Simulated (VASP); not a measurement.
# PC: single point with PBE

PC:

```xyz
2
Lattice="1.4632 0.8448 3.1995 -1.4632 0.8448 3.1995 0.0000 -1.6896 3.1995" Properties=species:S:1:pos:R:3 pbc="T T T"
P     0.0000    0.0000    9.8741
C     0.0000    0.0000    4.0973
```

| Property | Result |
| --- | --- |
| Program | VASP 6.6.1 |
| Task | single point |
| Functional | PBE |
| Potentials or basis | VASP PAW PBE potentials, release 64 (P, C) |
| Cutoff | 600 eV |
| k mesh | 7 × 7 × 7 |
| Occupations | gaussian, width 0.2 eV |
| Spin | no spin polarisation |
| Dipole correction | no |
| Further INCAR settings | ALGO = Normal; EDIFF = 1e-06; NBANDS = 12 |

```
Pressure      : -0.5 GPa
Largest force : 0.028 eV/Å
```

Forces on the atoms (eV/Å):
```
P    0.000  0.000  0.028
C    0.000  0.000 -0.028
```

Stress tensor (GPa, compression positive):
```
-0.95  0.00  0.00
 0.00 -0.95  0.00
 0.00  0.00  0.42
```

Levels at points of the mesh, in eV from the Fermi level:
| k point | band 2 | band 3 | band 4 | band 5 | band 6 | band 7 |
| --- | --- | --- | --- | --- | --- | --- |
| (0.00, 0.00, 0.00) | -4.19 | -3.03 | -3.03 | -1.17 | 4.71 | 4.71 |

It took 9.5 s on 1 thread of Intel(R) Xeon(R) 6975P-C (Granite Rapids), with other jobs on the host, peak memory 0.16 GiB.

Caveat: the k points lie up to 0.37 Å⁻¹ apart.
